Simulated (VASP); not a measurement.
# ZrSiO4 (P1) in VASP: a series of runs

Runs on ZrSiO4. Level: PBE. Tasks: single point.

Program: VASP 6.6.1. These are calculated values, not measurements. Logs are shortened: lines on timing, memory, paths and dates and some standing lists are left out, and cuts for length are marked.

## (1) The cell of the first run

The typed cell holds 48 atoms: a = 11.095 Å, b = 11.095 Å, c = 5.547 Å, α = 106.90°, β = 106.90°, γ = 114.74°.

## (2) Single point, PBE (atoms moved at random)

File INCAR:

```
GGA      = PE             # functional
ISMEAR   = 0              # smearing method
SIGMA    = 0.03           # smearing width, eV
LWAVE    = F              # write WAVECAR
LCHARG   = F              # write CHGCAR
ISIF     = 2              # what is computed and relaxed
ISYM     = 0            
PREC     = Accurate       # precision mode
LASPH    = T              # aspherical terms in the spheres
LREAL    = Auto         
ALGO     = Normal         # electronic algorithm
EDIFF    = 1E-5           # SCF threshold, eV
NELM     = 120            # most SCF steps
GGA_COMPAT= F            
ENCUT    = 460            # plane-wave cutoff, eV
EFERMI   = MIDGAP       
ROPT     = -0.00025 -0.00025 -0.00025
NSIM     = 4
```

File KPOINTS:

```
k-points
0
Gamma
  1 1 1
```

File POSCAR:

```
ZrSiO4
1.0
   -6.6070000000      6.6070000000      5.9820000000
    6.6070000000     -6.6070000000      5.9820000000
    3.3035000000      3.3035000000     -2.9910000000
Zr Si O
8 8 32
Direct
   -0.0000970000     -0.0006250000     -0.0054800000
    0.0003260000      0.4992660000      0.0064600000
    0.4978880000     -0.0033750000     -0.0136210000
    0.4995480000      0.4966010000      0.0028580000
    0.3731250000      0.1249610000      0.4910730000
    0.3742780000      0.6241950000      0.4966810000
    0.8760310000      0.1210030000      0.5031130000
    0.8782240000      0.6282970000      0.5024760000
    0.2471830000      0.2463470000     -0.0051400000
    0.2462570000      0.7454440000     -0.0039620000
    0.7529370000      0.2536380000      0.0025710000
    0.7465780000      0.7438870000      0.0056090000
    0.1284860000      0.3803480000      0.5015300000
    0.1229620000      0.8756510000      0.5020550000
    0.6254790000      0.3769500000      0.4990950000
    0.6262680000      0.8748080000      0.5111160000
    0.3375070000      0.2458740000      0.8092000000
    0.3407580000      0.7464210000      0.8172550000
    0.8348650000      0.2453880000      0.8121980000
    0.8456870000      0.7496310000      0.8185380000
    0.1223140000      0.4635630000      0.3205900000
    0.1234930000      0.9636520000      0.3175670000
    0.6295890000      0.4735970000      0.3376580000
    0.6246620000      0.9643560000      0.3180530000
    0.3433440000      0.4354500000      0.1891800000
    0.3441170000      0.9345630000      0.1873370000
    0.8393560000      0.4358850000      0.1888250000
    0.8405750000      0.9346450000      0.1756120000
    0.3086240000      0.4616980000      0.6810860000
    0.3028980000      0.9646650000      0.6839450000
    0.8089930000      0.4676330000      0.6916060000
    0.8036010000      0.9623760000      0.6781900000
    0.0361820000      0.1951960000      0.3147070000
    0.0325040000      0.6912010000      0.3098080000
    0.5265160000      0.1845920000      0.3075940000
    0.5381650000      0.6963630000      0.3212440000
    0.2492740000      0.1600170000      0.1947020000
    0.2489390000      0.6573200000      0.1775140000
    0.7502890000      0.1576660000      0.1841120000
    0.7521450000      0.6579550000      0.1889240000
    0.0338640000      0.3782190000      0.6815960000
    0.0340980000      0.8741510000      0.6861420000
    0.5354440000      0.3800920000      0.6876190000
    0.5339720000      0.8826700000      0.6903490000
    0.0765580000      0.1612000000      0.8150480000
    0.0684330000      0.6600710000      0.8303910000
    0.5724320000      0.1656920000      0.8122680000
    0.5666650000      0.6627260000      0.8123420000
```

Potentials or basis: VASP PAW PBE potentials, release 64 (Zr_sv, Si, O).

On the command line:

```console
cat potpaw_PBE.64/Zr_sv/POTCAR potpaw_PBE.64/Si/POTCAR potpaw_PBE.64/O/POTCAR > POTCAR
mpirun -np 8 vasp_std > vasp.out
```

OUTCAR:

```text
GGA = PE
   ISMEAR = 0
   ISIF = 2
   ISYM = 0
   PREC = Accurate
   LASPH = T
   LREAL = Auto
   EDIFF = 1E-5
   NELM = 120
   ENCUT = 460
   EFERMI = MIDGAP

 Found      1 irreducible k-points:

 Following reciprocal coordinates:
            Coordinates               Weight
  0.000000  0.000000  0.000000      1.000000
   k-points           NKPTS =      1   k-points in BZ     NKDIM =      1   number of bands    NBANDS=    192
   number of dos      NEDOS =    301   number of ions     NIONS =     48
   total plane-waves  NPLWV = 256000
   dimension x,y,z NGX =    80 NGY =   80 NGZ =   40
   dimension x,y,z NGXF=   160 NGYF=  160 NGZF=   80
   ions per type =               8   8  32
   NGX,Y,Z   is equivalent  to a cutoff of  11.99, 11.99, 11.99 a.u.
   NGXF,Y,Z  is equivalent  to a cutoff of  23.98, 23.98, 23.98 a.u.
 SYSTEM =  unknown system
   PREC   = accura    normal or accurate (medium, high low for compatibility)
   ISTART =      0    job   : 0-new  1-cont  2-samecut
   ICHARG =      2    charge: 1-file 2-atom 10-const
   ISPIN  =      1    spin polarized calculation?
   LNONCOLLINEAR =      F non collinear calculations
   LSORBIT =      F    spin-orbit coupling
   LASPH  =      T    aspherical Exc in radial PAW
   ENCUT  =  460.0 eV  33.81 Ry    5.81 a.u.  19.40 19.40  9.70*2*pi/ulx,y,z
   NELM   =    120;   NELMIN=  2; NELMDL= -5     # of ELM steps
   EDIFF  = 0.1E-04   stopping-criterion for ELM
   LREAL  =      T    real-space projection
   EDIFFG = 0.1E-03   stopping-criterion for IOM
   NSW    =      0    number of steps for IOM
   IBRION =     -1    ionic relax: 0-MD 1-quasi-New 2-CG
   NFREE  =      0    steps in history (QN), initial steepest desc. (CG)
   ISIF   =      2    stress and relaxation
   ISYM   =      0    0-nonsym 1-usesym 2-fastsym
   POTIM  = 0.5000    time-step for ionic-motion
   TEBEG  =    0.0;   TEEND  =   0.0 temperature during run

   SCALEE = 1.0000    scale energy and forces
   PSTRESS=    0.0 pullay stress
   NELECT =     320.0000    total number of electrons
   NUPDOWN=      -1.0000    fix difference up-down
   EMIN   =  10.00;   EMAX   =-10.00  energy-range for DOS
   EFERMI =   0.00;   METHOD = MIDGAP
   ISMEAR =     0;   SIGMA  =   0.03  broadening in eV -4-tet -1-fermi 0-gaus
   EFERMI_NEDOS =   21; number of points for ismear=-14 and -15
   IALGO  =     38    algorithm
   IMIX   =      4    mixing-type and parameters
     AMIX     =   0.40;   BMIX     =  1.00
     AMIX_MAG =   1.60;   BMIX_MAG =  1.00
  volume/ion in A,a.u.               =      10.88        73.42
  Fermi-wavevector in a.u.,A,eV,Ry     =   1.390475  2.627617 26.305782  1.933420
  Thomas-Fermi vector in A             =   2.514406
   LORBIT       =      0    0 simple, 1 ext, 2 COOP (PROOUT), +10 PAW based schemes
   GGA     = PE    functional components
   LHFCALC =     F    Hartree Fock is set to
   AEXX    =    0.0000 exact exchange contribution
   IVDW    =     0    specifies the selected vdW correction
   LEPSILON=     F    determine dielectric tensor
   LRPA    =     F    only Hartree local field effects (RPA)

   CSHIFT  =0.1000    complex shift for real part using Kramers Kronig

   OMEGAMAX=  -1.0    maximum frequency
 non-spin polarized calculation
 Gauss-broadening in eV      SIGMA  =   0.03
  energy-cutoff  :      460.00
  volume of cell :      522.26
 maximum number of plane-waves:     11671
 NGX is ok and might be reduce to    80
   NGX = 39   NGY = 39   NGZ = 19

 number of electron     319.9999990 magnetization

 Free energy of the ion-electron system (eV)
  ---------------------------------------------------
  ext. energy  EPLUGINS =         0.00000000
  ---------------------------------------------------
  free energy    TOTEN  =      -416.93885055 eV

  energy without entropy =     -416.93885055  energy(sigma->0) =     -416.93885055

 E-fermi :   7.2076     XC(G=0): -11.0141

 val. band max:        4.9414204023   @ k =   0.0000   0.0000   0.0000
 cond. band min:       9.4737256704   @ k =   0.0000   0.0000   0.0000
 fundamental gap:      4.5323052681
 Fermi energy:         7.2075730364

 k-point     1 :       0.0000    0.0000    0.0000
  band No.  band energies     occupation
      1     -43.0315      2.00000
      2     -42.9436      2.00000
      3     -42.8746      2.00000
      4     -42.8140      2.00000
      5     -42.7612      2.00000
      6     -42.7404      2.00000
[... 164 lines left out ...]
    171      10.3652      0.00000
    172      10.5026      0.00000
 [bands above 172 left out]

------------------------ aborting loop because EDIFF is reached ----------------------------------------

  FORCE on cell =-STRESS in cart. coord.  units (eV):
  Direction    XX          YY          ZZ          XY          YZ          ZX
  --------------------------------------------------------------------------------------
  -------------------------------------------------------------------------------------
  Total       15.4940057     33.3654636     24.6770557      2.5223189     -0.4840668     -6.3740635
  in kB       47.5323489    102.3582207     75.7040136      7.7379436     -1.4850149    -19.5542853
  external PRESSURE =      75.1981944 kB  Pullay stress =       0.0000000 kB

 VOLUME and BASIS-vectors are now :
 -----------------------------------------------------------------------------
  energy-cutoff  :      460.00
  volume of cell :      522.26
      direct lattice vectors                 reciprocal lattice vectors
    -6.607000000  6.607000000  5.982000000     0.000000000  0.075677312  0.083584086
     6.607000000 -6.607000000  5.982000000     0.075677312  0.000000000  0.083584086
     3.303500000  3.303500000 -2.991000000     0.151354624  0.151354624  0.000000000

 POSITION                                       TOTAL-FORCE (eV/Angst)
 -----------------------------------------------------------------------------------
      3.28191      3.28889      8.98507         1.024300      0.585169     -0.909402
      3.31784     -3.27516      2.96924        -0.373915     -0.840102      0.151327
      6.55366     -0.03665      5.98992         1.687082      0.668349     -0.277395
     -0.01003      0.02891      5.95042         0.283106     -0.504620     -0.017841
     -0.01736      3.26188      1.51075        -0.484769      1.260077     -0.359118
      3.29199     -0.01042      4.48729         0.210149      0.165097      0.103875
[... 40 lines left out ...]
     -0.00400      5.37066      1.98596         0.129298     -0.233324     -0.877937
      3.31825      2.04890      4.92450        -0.201569      0.938219     -0.196241
 -----------------------------------------------------------------------------------
    total drift:                                0.001285     -0.004639      0.002303

  FREE ENERGIE OF THE ION-ELECTRON SYSTEM (eV)
  ---------------------------------------------------
  free  energy   TOTEN  =      -416.9388505531 eV

  energy  without entropy=     -416.9388505531  energy(sigma->0) =     -416.93885055
```

Wall time 36 s (8 MPI ranks of Intel Xeon Platinum 8488C (Sapphire Rapids), shared host); peak memory 0.23 GiB.

What came out:

```yaml
Free_energy: -416.9389 eV
Pressure: 7.5 GPa
Largest_force: 4.395 eV/Å
Band_gap_on_the_k_mesh: 4.53 eV
```

Forces on the atoms (eV/Å):
```
Zr   1.024  0.585 -0.909
Zr  -0.374 -0.840  0.151
Zr   1.687  0.668 -0.277
Zr   0.283 -0.505 -0.018
Zr  -0.485  1.260 -0.359
Zr   0.210  0.165  0.104
Zr   0.173 -1.482  0.608
Zr  -0.016  1.072 -0.830
Si   0.797  3.235  2.866
Si   1.043  0.460  2.694
Si   0.635  0.472 -1.807
Si  -0.307 -1.419  3.617
Si  -0.337  1.711 -3.245
Si  -1.179  0.060  0.092
Si  -0.848  1.798 -2.065
Si   0.400 -2.519  0.577
O    0.748  0.597  0.135
O   -0.130 -0.154 -0.178
O   -0.771  0.590  1.453
O    1.415  0.110 -1.222
O    0.106 -1.847  1.987
O    0.214 -1.095  0.417
O   -0.261 -1.840  0.776
O    0.109  0.183 -0.147
O   -1.313  0.129 -0.859
O   -1.185  0.011 -1.250
O   -0.585  0.441 -0.056
O   -0.920  0.623 -1.183
O    0.424  0.083  0.414
O    0.077  0.757  0.587
O   -0.066 -0.277 -0.303
O    0.175  2.002  1.453
O    0.023 -0.192 -0.023
O    0.908  0.080  0.174
O    1.844 -0.441  2.053
O   -0.587 -0.122 -0.980
O   -0.412 -1.218  0.878
O   -0.081  1.606 -0.819
O   -0.015 -0.350  0.427
O   -0.015 -0.163 -0.410
O   -0.032  0.183 -0.171
O    0.226 -0.270 -0.011
O   -0.413 -0.132  0.036
O   -1.651 -0.012 -0.022
O   -0.085 -3.097 -2.885
O   -0.383 -1.613 -0.395
O    0.129 -0.233 -0.878
O   -0.202  0.938 -0.196
```

Levels at points of the mesh, in eV from the valence-band top:
```tsv
k point	band 157	band 158	band 159	band 160	band 161	band 162	band 163	band 164
(0.00, 0.00, 0.00)	-0.26	-0.22	-0.21	0.00	4.53	4.60	4.68	4.80
```

Caveat: the k points lie up to 1.19 Å⁻¹ apart; the cell differs from its parent crystal (atoms moved at random); the cutoff is under 1.25 times the usual one of these potentials, so pressure, stress and relaxed cells hold a basis-set (Pulay) error; an odd mesh through Γ misses points on the zone boundary, where band edges can lie; forces of over 1 eV/Å act on the atoms, so gaps and moduli don't describe the material at rest.

## (3) Single point, PBE (atoms moved at random)

Changes to INCAR since step 2:

```diff
@@ -9,10 +9,9 @@
 LASPH    = T              # aspherical terms in the spheres
-LREAL    = Auto         
+LREAL    = F              # projectors in reciprocal space
 ALGO     = Normal         # electronic algorithm
-EDIFF    = 1E-5           # SCF threshold, eV
+EDIFF    = 1E-7           # SCF threshold, eV
 NELM     = 120            # most SCF steps
 GGA_COMPAT= F            
-ENCUT    = 460            # plane-wave cutoff, eV
+ENCUT    = 640            # plane-wave cutoff, eV
 EFERMI   = MIDGAP       
-ROPT     = -0.00025 -0.00025 -0.00025
 NSIM     = 4
```

KPOINTS is that of step 2.

POSCAR is that of step 2.

Potentials or basis: VASP PAW PBE potentials, release 64 (Zr_sv, Si, O).

On the command line:

```console
cat potpaw_PBE.64/Zr_sv/POTCAR potpaw_PBE.64/Si/POTCAR potpaw_PBE.64/O/POTCAR > POTCAR
mpirun -np 8 vasp_std > vasp.out
```

It took 59 s on 8 MPI ranks of Intel Xeon Platinum 8488C (Sapphire Rapids), shared host; peak memory 0.28 GiB.

It converged, with:

```yaml
Free_energy: -416.9980 eV
Pressure: 8.0 GPa
Largest_force: 4.390 eV/Å
Band_gap_on_the_k_mesh: 4.53 eV
```

Forces in eV/Å, atoms in the order of the input:
```
Zr   1.022  0.585 -0.909
Zr  -0.376 -0.842  0.152
Zr   1.683  0.670 -0.275
Zr   0.286 -0.508 -0.019
Zr  -0.484  1.262 -0.360
Zr   0.210  0.164  0.105
Zr   0.173 -1.482  0.610
Zr  -0.016  1.072 -0.827
Si   0.796  3.233  2.860
Si   1.041  0.463  2.686
Si   0.631  0.471 -1.803
Si  -0.308 -1.421  3.611
Si  -0.334  1.711 -3.240
Si  -1.181  0.059  0.094
Si  -0.847  1.800 -2.060
Si   0.400 -2.517  0.578
O    0.754  0.598  0.133
O   -0.125 -0.155 -0.180
O   -0.765  0.590  1.451
O    1.419  0.110 -1.222
O    0.105 -1.840  1.984
O    0.215 -1.090  0.415
O   -0.262 -1.834  0.771
O    0.109  0.187 -0.150
O   -1.317  0.128 -0.860
O   -1.188  0.010 -1.251
O   -0.590  0.441 -0.057
O   -0.922  0.622 -1.184
O    0.426  0.077  0.414
O    0.076  0.750  0.584
O   -0.068 -0.282 -0.305
O    0.175  1.995  1.449
O    0.029 -0.191 -0.021
O    0.913  0.082  0.175
O    1.848 -0.440  2.054
O   -0.579 -0.122 -0.977
O   -0.412 -1.222  0.879
O   -0.080  1.601 -0.815
O   -0.014 -0.356  0.429
O   -0.015 -0.170 -0.408
O   -0.036  0.184 -0.169
O    0.221 -0.270 -0.010
O   -0.419 -0.131  0.038
O   -1.655 -0.010 -0.022
O   -0.085 -3.090 -2.882
O   -0.380 -1.608 -0.392
O    0.130 -0.227 -0.875
O   -0.202  0.945 -0.196
```

Stress tensor (GPa, compression positive):
```
 5.31  0.74 -1.94
 0.74 10.78 -0.14
-1.94 -0.14  7.98
```

Levels at points of the mesh, in eV from the valence-band top:
| k point | band 157 | band 158 | band 159 | band 160 | band 161 | band 162 | band 163 | band 164 |
| --- | --- | --- | --- | --- | --- | --- | --- | --- |
| (0.00, 0.00, 0.00) | -0.26 | -0.22 | -0.21 | 0.00 | 4.53 | 4.60 | 4.68 | 4.80 |

Caveat: the k points lie up to 1.19 Å⁻¹ apart; the cell differs from its parent crystal (atoms moved at random); an odd mesh through Γ misses points on the zone boundary, where band edges can lie; forces of over 1 eV/Å act on the atoms, so gaps and moduli don't describe the material at rest.
